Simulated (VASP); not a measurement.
# Ga (Fm-3m) in VASP: single point with PBE

Aim: the single point of Ga with PBE.

Program: VASP 6.6.1. These are calculated values, not measurements. Logs are shortened: lines on timing, memory, paths and dates and some standing lists are left out, and cuts for length are marked.

**1. The cell of the first run**

The structure is cubic, space group Fm-3m (No. 225). Conventional cell: a = 4.235 Å, b = 4.235 Å, c = 4.235 Å, α = 90.00°, β = 90.00°, γ = 90.00°. Within 3.9 Å of Ga (site symmetry m-3m) lie 12 Ga at 2.99 Å.

This isn't the form of Ga at room conditions, which is orthorhombic.

**2. Single point, PBE**

POSCAR reads:

```
Ga
1.0
    0.0000000000      2.1174158879      2.1174158879
    2.1174158879      0.0000000000      2.1174158879
    2.1174158879      2.1174158879      0.0000000000
Ga
1
Direct
    0.0000000000      0.0000000000      0.0000000000
```

INCAR.step1 reads:

```
SYSTEM = Ga
ALGO = Normal
EDIFF = 1E-6
ENCUT = 520
GGA = PE
ISIF = 2
ISMEAR = -1
LASPH = .True.
LCHARG = .True.
LREAL = .False.
LWAVE = .False.
NBANDS = 12
NELM = 100
PREC = Accurate
SIGMA = 0.05
```

KPOINTS.step1 reads:

```
k-points
0
Gamma
  17 17 17
  0 0 0
```

INCAR.step2 reads:

```
SYSTEM = Ga
ALGO = Normal
EDIFF = 1E-6
ENCUT = 520
GGA = PE
ICHARG = 11
ISIF = 2
ISMEAR = -5
LASPH = .True.
LCHARG = .False.
LORBIT = 10
LREAL = .False.
LWAVE = .False.
NEDOS = 2001
NELM = 100
PREC = Accurate
SIGMA = 0.05
```

KPOINTS.step2 reads:

```
k-points
0
Gamma
  26 26 26
  0 0 0
```

Potentials or basis: VASP PAW PBE potentials, release 64 (Ga_d).

The run is started by

```sh
$ cat potpaw_PBE.64/Ga_d/POTCAR > POTCAR
$ cp INCAR.step1 INCAR
$ cp KPOINTS.step1 KPOINTS
$ mpirun -np 1 vasp_std > vasp.out
$ cp INCAR.step2 INCAR
$ cp KPOINTS.step2 KPOINTS
$ mpirun -np 1 vasp_std > vasp.out
```

OUTCAR:

```text
SYSTEM = Ga
   EDIFF = 1E-6
   ENCUT = 520
   GGA = PE
   ICHARG = 11
   ISIF = 2
   ISMEAR = -5
   LASPH = .True.
   LORBIT = 10
   LREAL = .False.
   NELM = 100
   PREC = Accurate

 ion  position               nearest neighbor table
   1  0.000  0.000  0.000-

  LATTYP: Found a face centered cubic cell.
 ALAT       =     4.2348317758

  Lattice vectors:

 A1 = (   0.0000000000,   2.1174158879,   2.1174158879)
 A2 = (   2.1174158879,   0.0000000000,   2.1174158879)
 A3 = (   2.1174158879,   2.1174158879,   0.0000000000)

Analysis of symmetry for initial positions (statically):
=====================================================================
 Subroutine PRICEL returns:
 Original cell was already a primitive cell.

 Routine SETGRP: Setting up the symmetry group for a
 face centered cubic supercell.

 Subroutine GETGRP returns: Found 48 space group operations
 (whereof 48 operations were pure point group operations)
 out of a pool of 48 trial point group operations.

The static configuration has the point symmetry O_h .

Analysis of symmetry for dynamics (positions and initial velocities):
=====================================================================
 Subroutine PRICEL returns:
 Original cell was already a primitive cell.

 Routine SETGRP: Setting up the symmetry group for a
 face centered cubic supercell.

 Subroutine GETGRP returns: Found 48 space group operations
 (whereof 48 operations were pure point group operations)
 out of a pool of 48 trial point group operations.

The dynamic configuration has the point symmetry O_h .

 Subroutine INISYM returns: Found 48 space group operations
 (whereof 48 operations are pure point group operations),
 and found     1 'primitive' translations

----------------------------------------------------------------------------------------

                                     Primitive cell

  volume of cell :      18.9867

  direct lattice vectors                    reciprocal lattice vectors
     0.000000000  2.117415888  2.117415888    -0.236136889  0.236136889  0.236136889
     2.117415888  0.000000000  2.117415888     0.236136889 -0.236136889  0.236136889
     2.117415888  2.117415888  0.000000000     0.236136889  0.236136889 -0.236136889

  length of vectors
     2.994478266  2.994478266  2.994478266     0.409001089  0.409001089  0.409001089

  position of ions in fractional coordinates (direct lattice)
     0.000000000  0.000000000  0.000000000

  ion indices of the primitive-cell ions
   primitive index   ion index
                 1           1

----------------------------------------------------------------------------------------

 KPOINTS: k-points

Automatic generation of k-mesh.
 Grid dimensions read from file:
 generate k-points for:   26   26   26

 Generating k-lattice:

  Cartesian coordinates                     Fractional coordinates (reciprocal lattice)
    -0.009082188  0.009082188  0.009082188     0.038461538  0.000000000  0.000000000
     0.009082188 -0.009082188  0.009082188     0.000000000  0.038461538  0.000000000
     0.009082188  0.009082188 -0.009082188     0.000000000  0.000000000  0.038461538

  Length of vectors
     0.015730811  0.015730811  0.015730811

  Shift w.r.t. Gamma in fractional coordinates (k-lattice)
     0.000000000  0.000000000  0.000000000

 TETIRR: Found   2360 inequivalent tetrahedra from   105456

 Subroutine IBZKPT returns following result:
 ===========================================

 Found    511 irreducible k-points:

 Following reciprocal coordinates:
            Coordinates               Weight
  0.000000  0.000000  0.000000      1.000000
  0.038462  0.000000  0.000000      8.000000
  0.076923  0.000000  0.000000      8.000000
  0.115385  0.000000  0.000000      8.000000
  0.153846  0.000000  0.000000      8.000000
  0.192308  0.000000  0.000000      8.000000
[... 16 lines left out ...]
  0.346154  0.038462  0.000000     24.000000
  0.384615  0.038462  0.000000     24.000000
 [... further k-points ...]
   k-points           NKPTS =    511   k-points in BZ     NKDIM =    511   number of bands    NBANDS=     10
   number of dos      NEDOS =   2001   number of ions     NIONS =      1
   total plane-waves  NPLWV =  13824
   dimension x,y,z NGX =    24 NGY =   24 NGZ =   24
   dimension x,y,z NGXF=    48 NGYF=   48 NGZF=   48
   ions per type =               1
   NGX,Y,Z   is equivalent  to a cutoff of  13.32, 13.32, 13.32 a.u.
   NGXF,Y,Z  is equivalent  to a cutoff of  26.65, 26.65, 26.65 a.u.
 SYSTEM =  Ga
   PREC   = accura    normal or accurate (medium, high low for compatibility)
   ISTART =      0    job   : 0-new  1-cont  2-samecut
   ICHARG =     11    charge: 1-file 2-atom 10-const
   ISPIN  =      1    spin polarized calculation?
   LNONCOLLINEAR =      F non collinear calculations
   LSORBIT =      F    spin-orbit coupling
   LASPH  =      T    aspherical Exc in radial PAW
   ENCUT  =  520.0 eV  38.22 Ry    6.18 a.u.   5.57  5.57  5.57*2*pi/ulx,y,z
   NELM   =    100;   NELMIN=  2; NELMDL=  0     # of ELM steps
   EDIFF  = 0.1E-05   stopping-criterion for ELM
   LREAL  =      F    real-space projection
   EDIFFG = 0.1E-04   stopping-criterion for IOM
   NSW    =      0    number of steps for IOM
   IBRION =     -1    ionic relax: 0-MD 1-quasi-New 2-CG
   NFREE  =      0    steps in history (QN), initial steepest desc. (CG)
   ISIF   =      2    stress and relaxation
   ISYM   =      2    0-nonsym 1-usesym 2-fastsym
   POTIM  = 0.5000    time-step for ionic-motion
   TEBEG  =    0.0;   TEEND  =   0.0 temperature during run
   PSTRESS=    0.0 pullay stress
   NELECT =      13.0000    total number of electrons
   NUPDOWN=      -1.0000    fix difference up-down
   EMIN   =  10.00;   EMAX   =-10.00  energy-range for DOS
   EFERMI =   0.00;   METHOD = LEGACY
   ISMEAR =    -5;   SIGMA  =   0.05  broadening in eV -4-tet -1-fermi 0-gaus
   EFERMI_NEDOS =   21; number of points for ismear=-14 and -15
   IALGO  =     38    algorithm
   IMIX   =      4    mixing-type and parameters
     AMIX     =   0.40;   BMIX     =  1.00
     AMIX_MAG =   1.60;   BMIX_MAG =  1.00
  volume/ion in A,a.u.               =      18.99       128.13
  Fermi-wavevector in a.u.,A,eV,Ry     =   1.442912  2.726708 28.327254  2.081994
  Thomas-Fermi vector in A             =   2.561379
   LORBIT       =     10    0 simple, 1 ext, 2 COOP (PROOUT), +10 PAW based schemes
   GGA     = PE    functional components
   LHFCALC =     F    Hartree Fock is set to
   AEXX    =    0.0000 exact exchange contribution
   IVDW    =     0    specifies the selected vdW correction
   LEPSILON=     F    determine dielectric tensor
   LRPA    =     F    only Hartree local field effects (RPA)
 non-spin polarized calculation
 Fermi weights with tetrahedron method with Bloechl corrections
  energy-cutoff  :      520.00
  volume of cell :       18.99
 maximum number of plane-waves:       532

 number of electron      13.0000010 magnetization

 Free energy of the ion-electron system (eV)
  ---------------------------------------------------
  ext. energy  EPLUGINS =         0.00000000
  ---------------------------------------------------
  free energy    TOTEN  =        -2.88744346 eV

  energy without entropy =       -2.88744346  energy(sigma->0) =       -2.88744346

 E-fermi :   5.5462     XC(G=0): -10.9879

 val. band max:        5.7496345356   @ k =  -0.3077   0.3077   0.0000
 cond. band min:       5.4488986652   @ k =  -0.2692   0.4231   0.1538
 fundamental gap:     -0.3007358705
 Fermi energy:         5.5461756648

 k-point     1 :       0.0000    0.0000    0.0000
  band No.  band energies     occupation
      1      -9.3939      2.00000
      2      -9.3939      2.00000
      3      -9.3939      2.00000
      4      -9.2751      2.00000
      5      -9.2751      2.00000
      6      -5.4961      2.00000
      7      17.6489      0.00000
      8      17.6489      0.00000
      9      17.6489      0.00000
     10      21.3339      0.00000

 k-point     2 :       0.0385    0.0000    0.0000
  band No.  band energies     occupation
      1      -9.3943      2.00000
      2      -9.3920      2.00000
      3      -9.3920      2.00000
      4      -9.2754      2.00000
      5      -9.2754      2.00000
      6      -5.4583      2.00000
      7      17.1197      0.00000
      8      17.5635      0.00000
      9      17.5635      0.00000
     10      20.6219      0.00000

 k-point     3 :       0.0769    0.0000    0.0000
  band No.  band energies     occupation
      1      -9.3959      2.00000
      2      -9.3870      2.00000
      3      -9.3870      2.00000
      4      -9.2761      2.00000
      5      -9.2761      2.00000
      6      -5.3448      2.00000
      7      15.8804      0.00000
      8      17.3411      0.00000
      9      17.3411      0.00000
     10      20.2473      0.00000

 k-point     4 :       0.1154    0.0000    0.0000
  band No.  band energies     occupation
      1      -9.3987      2.00000
      2      -9.3797      2.00000
      3      -9.3797      2.00000
      4      -9.2763      2.00000
      5      -9.2763      2.00000
      6      -5.1549      2.00000
      7      14.3900      0.00000
      8      17.0469      0.00000
      9      17.0469      0.00000
     10      20.0264      0.00000
[... 222 lines left out ...]
 k-point    22 :       0.3077    0.0385    0.0000
  band No.  band energies     occupation
      1      -9.4327      2.00000
      2      -9.3704      2.00000
      3      -9.3658      2.00000
      4      -9.2441      2.00000
      5      -9.2226      2.00000
      6      -3.2090      2.00000
      7       7.4797      0.00000
      8      15.1818      0.00000
      9      15.9432      0.00000
     10      19.5015      0.00000

 k-point    23 :       0.3462    0.0385    0.0000
  band No.  band energies     occupation
      1      -9.4418      2.00000
      2      -9.3759      2.00000
      3      -9.3707      2.00000
      4      -9.2264      2.00000
      5      -9.2068      2.00000
      6      -2.5797      2.00000
      7       6.1440     -0.07660
      8      15.0631      0.00000
      9      15.7030      0.00000
     10      19.3037      0.00000

 k-point    24 :       0.3846    0.0385    0.0000
  band No.  band energies     occupation
      1      -9.4502      2.00000
      2      -9.3813      2.00000
      3      -9.3759      2.00000
      4      -9.2096      2.00000
      5      -9.1927      2.00000
      6      -1.8758      2.00000
      7       4.8775      2.12187
      8      15.0002      0.00000
      9      15.4812      0.00000
     10      19.1212      0.00000

 [... further k-points ...]
[... 5 lines left out ...]
  --------------------------------------------------------------------------------------
  -------------------------------------------------------------------------------------
  Total       -0.0216759     -0.0216759     -0.0216759     -0.0000000      0.0000000     -0.0000000
  in kB       -1.8291114     -1.8291114     -1.8291114     -0.0000000      0.0000000     -0.0000000
  external PRESSURE =      -1.8291114 kB  Pullay stress =       0.0000000 kB

 VOLUME and BASIS-vectors are now :
 -----------------------------------------------------------------------------
  energy-cutoff  :      520.00
  volume of cell :       18.99
      direct lattice vectors                 reciprocal lattice vectors
     0.000000000  2.117415888  2.117415888    -0.236136889  0.236136889  0.236136889
     2.117415888  0.000000000  2.117415888     0.236136889 -0.236136889  0.236136889
     2.117415888  2.117415888  0.000000000     0.236136889  0.236136889 -0.236136889

 POSITION                                       TOTAL-FORCE (eV/Angst)
 -----------------------------------------------------------------------------------
      0.00000      0.00000      0.00000        -0.000000     -0.000000     -0.000000
 -----------------------------------------------------------------------------------
    total drift:                               -0.000000     -0.000000      0.000000

  FREE ENERGIE OF THE ION-ELECTRON SYSTEM (eV)
  ---------------------------------------------------
  free  energy   TOTEN  =        -2.8874434576 eV

  energy  without entropy=       -2.8874434576  energy(sigma->0) =       -2.88744346

 total charge

# of ion       s       p       d       tot
------------------------------------------
    1        1.031   0.526   9.956  11.513
```

Wall time 1.8 min (1 thread of Intel Xeon 8259CL, shared host); peak memory 0.22 GiB.

What came out:

- Valence electrons inside the program's atomic spheres: Ga 11.51

Levels at points of the mesh, in eV from the Fermi level:
| k point | band 2 | band 3 | band 4 | band 5 | band 6 | band 7 | band 8 | band 9 | band 10 |
| --- | --- | --- | --- | --- | --- | --- | --- | --- | --- |
| (0.00, 0.00, 0.00) | -14.94 | -14.94 | -14.82 | -14.82 | -11.04 | 12.10 | 12.10 | 12.10 | 15.79 |
| (0.50, 0.00, 0.00) | -14.94 | -14.94 | -14.72 | -14.72 | -5.00 | -3.98 | 9.76 | 9.76 | 14.43 |
| (0.50, 0.50, 0.00) | -15.05 | -14.73 | -14.69 | -14.69 | -2.57 | -2.40 | 4.87 | 4.87 | 8.32 |

Caveat: tetrahedron occupations give inexact forces and stress in metals.
